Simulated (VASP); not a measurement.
# InP in VASP: single point with PBE

Aim: the single point of InP with PBE.

Everything below comes from runs of VASP 6.6.1. Logs are shortened: lines on timing, memory, paths and dates and some standing lists are left out, and cuts for length are marked.

### Step 1. The cell of the first run

The cell holds a slab with vacuum, 24 atoms: a = 7.835 Å, b = 7.835 Å, c = 21.540 Å, α = 90.00°, β = 90.00°, γ = 90.00°.

### Step 2. Single point, PBE

Input file INCAR:

```
SYSTEM = InP
PREC = Accurate
ENCUT = 400
EDIFF = 1E-6
ISMEAR = 0
SIGMA = 0.1
LREAL = .FALSE.
LASPH = .TRUE.
NELM = 120
ALGO = Normal
ISIF = 2
LWAVE = .FALSE.
LCHARG = .FALSE.
LDIPOL = .TRUE.
IDIPOL = 3
DIPOL = 0.5 0.5 0.499
GGA = PE
NBANDS = 126
GGA_COMPAT = .FALSE.
NELMDL = -8
```

Input file KPOINTS:

```
Automatic mesh
0
G
  3 3 1
  0 0 0
```

Input file POSCAR:

```
InP
1.0
    7.8351968580      0.0000000000      0.0000000000
    0.0000000000      7.8351968580      0.0000000000
    0.0000000000      0.0000000000     21.5403208302
In P
12 12
Direct
    0.2500000000      0.2500000000      0.3713965109
    0.2500000000      0.7500000000      0.3713965109
    0.7500000000      0.2500000000      0.3713965109
    0.7500000000      0.7500000000      0.3713965109
    0.5000000000      0.5000000000      0.5000479797
    0.5000000000      0.0000000000      0.5000479797
    0.0000000000      0.5000000000      0.5000479797
    0.0000000000      0.0000000000      0.5000479797
    0.7500000000      0.7500000000      0.6240786127
    0.7500000000      0.2500000000      0.6240786127
    0.2500000000      0.7500000000      0.6240786127
    0.2500000000      0.2500000000      0.6240786127
    0.5000000000      0.5000000000      0.3713965109
    0.5000000000      0.0000000000      0.3713965109
    0.0000000000      0.5000000000      0.3713965109
    0.0000000000      0.0000000000      0.3713965109
    0.7500000000      0.7500000000      0.4982968709
    0.7500000000      0.2500000000      0.4982968709
    0.2500000000      0.7500000000      0.4982968709
    0.2500000000      0.2500000000      0.4982968709
    0.0000000000      0.0000000000      0.6292266445
    0.0000000000      0.5000000000      0.6292266445
    0.5000000000      0.0000000000      0.6292266445
    0.5000000000      0.5000000000      0.6292266445
```

Potentials or basis: VASP PAW PBE potentials, release 64 (In_d, P).

Run with:

```sh
cat potpaw_PBE.64/In_d/POTCAR potpaw_PBE.64/P/POTCAR > POTCAR
mpirun -np 1 vasp_std > vasp.out
```

OUTCAR:

```text
SYSTEM = InP
   PREC = Accurate
   ENCUT = 400
   EDIFF = 1E-6
   ISMEAR = 0
   LREAL = .FALSE.
   LASPH = .TRUE.
   NELM = 120
   ISIF = 2
   GGA = PE
   NELMDL = -8

 ion  position               nearest neighbor table
   1  0.250  0.250  0.371-  20 2.73  14 2.77  15 2.77  16 2.77  13 2.77   3 3.92   2 3.92   2 3.92
                             3 3.92   8 3.92   5 3.92   6 3.92   7 3.92
   2  0.250  0.750  0.371-  19 2.73  14 2.77  15 2.77  16 2.77  13 2.77   4 3.92   1 3.92   1 3.92
                             4 3.92   8 3.92   5 3.92   6 3.92   7 3.92
   3  0.750  0.250  0.371-  18 2.73  14 2.77  15 2.77  16 2.77  13 2.77   4 3.92   1 3.92   4 3.92
                             1 3.92   8 3.92   5 3.92   6 3.92   7 3.92
   4  0.750  0.750  0.371-  17 2.73  14 2.77  15 2.77  16 2.77  13 2.77   3 3.92   2 3.92   3 3.92
                             2 3.92   8 3.92   5 3.92   6 3.92   7 3.92
   5  0.500  0.500  0.500-  17 2.77  18 2.77  19 2.77  20 2.77  13 2.77  24 2.78  11 3.85  12 3.85
                             9 3.85  10 3.85   6 3.92   7 3.92   6 3.92   7 3.92   3 3.92   4 3.92
   6  0.500  0.000  0.500-  17 2.77  18 2.77  19 2.77  20 2.77  14 2.77  23 2.78  11 3.85  12 3.85
                             9 3.85  10 3.85   5 3.92   8 3.92   5 3.92   8 3.92   3 3.92   4 3.92
   7  0.000  0.500  0.500-  17 2.77  18 2.77  19 2.77  20 2.77  15 2.77  22 2.78  11 3.85  12 3.85
                             9 3.85  10 3.85   5 3.92   8 3.92   8 3.92   5 3.92   3 3.92   4 3.92
   8  0.000  0.000  0.500-  17 2.77  18 2.77  19 2.77  20 2.77  16 2.77  21 2.78  11 3.85  12 3.85
                             9 3.85  10 3.85   6 3.92   7 3.92   7 3.92   6 3.92   3 3.92   4 3.92
   9  0.750  0.750  0.624-  17 2.71  21 2.77  22 2.77  23 2.77  24 2.77   6 3.85   7 3.85   8 3.85
                             5 3.85  11 3.92  10 3.92  10 3.92  11 3.92
  10  0.750  0.250  0.624-  18 2.71  21 2.77  22 2.77  23 2.77  24 2.77   6 3.85   7 3.85   8 3.85
                             5 3.85  12 3.92   9 3.92   9 3.92  12 3.92
  11  0.250  0.750  0.624-  19 2.71  21 2.77  22 2.77  23 2.77  24 2.77   6 3.85   7 3.85   8 3.85
                             5 3.85  12 3.92   9 3.92  12 3.92   9 3.92
[... 19 lines left out ...]
  Lattice vectors:

 A1 = (   7.8351968580,   0.0000000000,   0.0000000000)
 A2 = (   0.0000000000,   7.8351968580,   0.0000000000)
 A3 = (   0.0000000000,   0.0000000000,  21.5403208302)

Analysis of symmetry for initial positions (statically):
=====================================================================
 Subroutine PRICEL returns following result:

  LATTYP: Found a simple tetragonal cell.
 ALAT       =     3.9175984290
 C/A-ratio  =     5.4983483429

  Lattice vectors:

 A1 = (   3.9175984290,   0.0000000000,   0.0000000000)
 A2 = (   0.0000000000,   3.9175984290,   0.0000000000)
 A3 = (   0.0000000000,   0.0000000000,  21.5403208302)

   4 primitive cells build up your supercell.

 Routine SETGRP: Setting up the symmetry group for a
 simple tetragonal supercell.

 Subroutine GETGRP returns: Found  8 space group operations
 (whereof  8 operations were pure point group operations)
 out of a pool of 16 trial point group operations.

The static configuration has the point symmetry C_4v.

Analysis of symmetry for dynamics (positions and initial velocities):
=====================================================================
 Subroutine PRICEL returns following result:

  LATTYP: Found a simple tetragonal cell.
 ALAT       =     3.9175984290
 C/A-ratio  =     5.4983483429

  Lattice vectors:

 A1 = (   3.9175984290,   0.0000000000,   0.0000000000)
 A2 = (   0.0000000000,   3.9175984290,   0.0000000000)
 A3 = (   0.0000000000,   0.0000000000,  21.5403208302)

   4 primitive cells build up your supercell.

 Routine SETGRP: Setting up the symmetry group for a
 simple tetragonal supercell.

 Subroutine GETGRP returns: Found  8 space group operations
 (whereof  8 operations were pure point group operations)
 out of a pool of 16 trial point group operations.

The dynamic configuration has the point symmetry C_4v.

 Subroutine INISYM returns: Found  8 space group operations
 (whereof  8 operations are pure point group operations),
 and found     4 'primitive' translations

----------------------------------------------------------------------------------------

                                     Primitive cell

  volume of cell :     330.5917

  direct lattice vectors                    reciprocal lattice vectors
     3.917598429  0.000000000  0.000000000     0.255258424  0.000000000  0.000000000
     0.000000000  3.917598429  0.000000000     0.000000000  0.255258424  0.000000000
     0.000000000  0.000000000 21.540320830     0.000000000  0.000000000  0.046424564

  length of vectors
     3.917598429  3.917598429 21.540320830     0.255258424  0.255258424  0.046424564

  position of ions in fractional coordinates (direct lattice)
     0.500000000  0.500000000  0.371396511
     0.000000000  0.000000000  0.500047980
     0.500000000  0.500000000  0.624078613
     0.000000000  0.000000000  0.371396511
     0.500000000  0.500000000  0.498296871
     0.000000000  0.000000000  0.629226645

  ion indices of the primitive-cell ions
   primitive index   ion index
                 1           1
                 2           5
                 3          12
                 4          13
                 5          20
                 6          21

----------------------------------------------------------------------------------------

 KPOINTS: Automatic mesh

Automatic generation of k-mesh.
 Grid dimensions read from file:
 generate k-points for:    3    3    1

 Generating k-lattice:

  Cartesian coordinates                     Fractional coordinates (reciprocal lattice)
     0.042543071  0.000000000  0.000000000     0.333333333  0.000000000  0.000000000
     0.000000000  0.042543071  0.000000000     0.000000000  0.333333333  0.000000000
     0.000000000  0.000000000  0.046424564     0.000000000  0.000000000  1.000000000

  Length of vectors
     0.042543071  0.042543071  0.046424564

  Shift w.r.t. Gamma in fractional coordinates (k-lattice)
     0.000000000  0.000000000  0.000000000

 Subroutine IBZKPT returns following result:
 ===========================================

 Found      3 irreducible k-points:

 Following reciprocal coordinates:
            Coordinates               Weight
  0.000000  0.000000  0.000000      1.000000
  0.333333  0.000000  0.000000      4.000000
  0.333333  0.333333  0.000000      4.000000
   k-points           NKPTS =      3   k-points in BZ     NKDIM =      3   number of bands    NBANDS=    126
   number of dos      NEDOS =    301   number of ions     NIONS =     24
   total plane-waves  NPLWV = 419904
   dimension x,y,z NGX =    54 NGY =   54 NGZ =  144
   dimension x,y,z NGXF=   108 NGYF=  108 NGZF=  288
   ions per type =              12  12
   NGX,Y,Z   is equivalent  to a cutoff of  11.46, 11.46, 11.11 a.u.
   NGXF,Y,Z  is equivalent  to a cutoff of  22.92, 22.92, 22.23 a.u.
 SYSTEM =  InP
   PREC   = accura    normal or accurate (medium, high low for compatibility)
   ISTART =      0    job   : 0-new  1-cont  2-samecut
   ICHARG =      2    charge: 1-file 2-atom 10-const
   ISPIN  =      1    spin polarized calculation?
   LNONCOLLINEAR =      F non collinear calculations
   LSORBIT =      F    spin-orbit coupling
   LASPH  =      T    aspherical Exc in radial PAW
   ENCUT  =  400.0 eV  29.40 Ry    5.42 a.u.  12.78 12.78 35.13*2*pi/ulx,y,z
   NELM   =    120;   NELMIN=  2; NELMDL= -8     # of ELM steps
   EDIFF  = 0.1E-05   stopping-criterion for ELM
   LREAL  =      F    real-space projection
   EDIFFG = 0.1E-04   stopping-criterion for IOM
   NSW    =      0    number of steps for IOM
   IBRION =     -1    ionic relax: 0-MD 1-quasi-New 2-CG
   NFREE  =      0    steps in history (QN), initial steepest desc. (CG)
   ISIF   =      2    stress and relaxation
   ISYM   =      2    0-nonsym 1-usesym 2-fastsym
   POTIM  = 0.5000    time-step for ionic-motion
   TEBEG  =    0.0;   TEEND  =   0.0 temperature during run
   PSTRESS=    0.0 pullay stress
   NELECT =     216.0000    total number of electrons
   NUPDOWN=      -1.0000    fix difference up-down
   EMIN   =  10.00;   EMAX   =-10.00  energy-range for DOS
   EFERMI =   0.00;   METHOD = LEGACY
   ISMEAR =     0;   SIGMA  =   0.10  broadening in eV -4-tet -1-fermi 0-gaus
   EFERMI_NEDOS =   21; number of points for ismear=-14 and -15
   IALGO  =     38    algorithm
   IMIX   =      4    mixing-type and parameters
     AMIX     =   0.40;   BMIX     =  1.00
     AMIX_MAG =   1.60;   BMIX_MAG =  1.00
  volume/ion in A,a.u.               =      55.10       371.82
  Fermi-wavevector in a.u.,A,eV,Ry     =   0.894902  1.691119 10.896217  0.800849
  Thomas-Fermi vector in A             =   2.017166
   LORBIT       =      0    0 simple, 1 ext, 2 COOP (PROOUT), +10 PAW based schemes
   GGA     = PE    functional components
   LHFCALC =     F    Hartree Fock is set to
   AEXX    =    0.0000 exact exchange contribution
   IVDW    =     0    specifies the selected vdW correction
   LEPSILON=     F    determine dielectric tensor
   LRPA    =     F    only Hartree local field effects (RPA)
 non-spin polarized calculation
 Gauss-broadening in eV      SIGMA  =   0.10
  energy-cutoff  :      400.00
  volume of cell :     1322.37
 maximum number of plane-waves:     24032
 NGX is ok and might be reduce to    54

 dipolmoment           0.000000      0.000000     -0.078759 electrons x Angstroem

 number of electron     215.9999841 magnetization

 dipolmoment           0.000000      0.000000      0.046879 electrons x Angstroem

 Free energy of the ion-electron system (eV)
  ---------------------------------------------------
  ext. energy  EPLUGINS =         0.00000000
  ---------------------------------------------------
  free energy    TOTEN  =       -92.10563396 eV

  energy without entropy =      -92.06213130  energy(sigma->0) =      -92.08388263

 E-fermi :  -0.1452     XC(G=0):  -4.6731

 val. band max:       -0.1652545818   @ k =   0.3333   0.3333   0.0000
 cond. band min:      -0.1161333145   @ k =   0.0000   0.0000   0.0000
 fundamental gap:      0.0491212673
 Fermi energy:        -0.1451896135

 k-point     1 :       0.0000    0.0000    0.0000
  band No.  band energies     occupation
      1     -14.6263      2.00000
      2     -14.6121      2.00000
      3     -14.6070      2.00000
      4     -14.5736      2.00000
      5     -14.5154      2.00000
      6     -14.4728      2.00000
[... 358 lines left out ...]
    119       2.3483      0.00000
    120       2.3483      0.00000
 [bands above 120 left out]

------------------------ aborting loop because EDIFF is reached ----------------------------------------

 vacuum level on the upper side and lower side of the slab       (xc-potential included)        -0.051        -0.182

  FORCE on cell =-STRESS in cart. coord.  units (eV):
  Direction    XX          YY          ZZ          XY          YZ          ZX
  --------------------------------------------------------------------------------------
  -------------------------------------------------------------------------------------
  Total      -10.8197204    -10.8197204     -0.0402400      0.0000000      0.0000000      0.0000000
  in kB      -13.1091529    -13.1091529     -0.0487547      0.0000000      0.0000000      0.0000000
  external PRESSURE =      -8.7556868 kB  Pullay stress =       0.0000000 kB

 VOLUME and BASIS-vectors are now :
 -----------------------------------------------------------------------------
  energy-cutoff  :      400.00
  volume of cell :     1322.37
      direct lattice vectors                 reciprocal lattice vectors
     7.835196858  0.000000000  0.000000000     0.127629212  0.000000000  0.000000000
     0.000000000  7.835196858  0.000000000     0.000000000  0.127629212  0.000000000
     0.000000000  0.000000000 21.540320830     0.000000000  0.000000000  0.046424564

 POSITION                                       TOTAL-FORCE (eV/Angst)
 -----------------------------------------------------------------------------------
      1.95880      1.95880      8.00000         0.000000     -0.000000      0.151845
      1.95880      5.87640      8.00000         0.000000     -0.000000      0.151845
      5.87640      1.95880      8.00000        -0.000000     -0.000000      0.151845
      5.87640      5.87640      8.00000         0.000000      0.000000      0.151845
      3.91760      3.91760     10.77119        -0.000000     -0.000000      0.003912
      3.91760      0.00000     10.77119         0.000000     -0.000000      0.003912
[... 16 lines left out ...]
      3.91760      0.00000     13.55374         0.000000     -0.000000      0.000356
      3.91760      3.91760     13.55374         0.000000     -0.000000      0.000356
 -----------------------------------------------------------------------------------
    total drift:                                0.000000      0.000000      0.001533

  FREE ENERGIE OF THE ION-ELECTRON SYSTEM (eV)
  ---------------------------------------------------
  free  energy   TOTEN  =       -92.1056339572 eV

  energy  without entropy=      -92.0621312994  energy(sigma->0) =      -92.08388263

 vacuum level on the upper side and lower side of the slab         4.469         4.335
```

It took 35 min on 1 thread of Oxide Virtual Turin-like, shared host; peak memory 0.88 GiB.

What came out:

| Quantity | Value |
| --- | --- |
| Free energy | -92.1056 eV |
| Largest force | 0.163 eV/Å |
| Band gap on the k mesh | zero (bands 108 and 109 overlap by 0.33 eV) |

Forces in eV/Å, atoms in the order of the input:
```
In   0.000  0.000  0.152
In   0.000  0.000  0.152
In   0.000  0.000  0.152
In   0.000  0.000  0.152
In   0.000  0.000  0.004
In   0.000  0.000  0.004
In   0.000  0.000  0.004
In   0.000  0.000  0.004
In   0.000  0.000  0.005
In   0.000  0.000  0.005
In   0.000  0.000  0.005
In   0.000  0.000  0.005
P    0.000  0.000 -0.163
P    0.000  0.000 -0.163
P    0.000  0.000 -0.163
P    0.000  0.000 -0.163
P    0.000  0.000  0.001
P    0.000  0.000  0.001
P    0.000  0.000  0.001
P    0.000  0.000  0.001
P    0.000  0.000  0.000
P    0.000  0.000  0.000
P    0.000  0.000  0.000
P    0.000  0.000  0.000
```

Caveat: spin-orbit coupling is left out, which moves the levels of the heavy elements.

The gap in the log of VASP goes by the Fermi energy; the results here count the filled bands.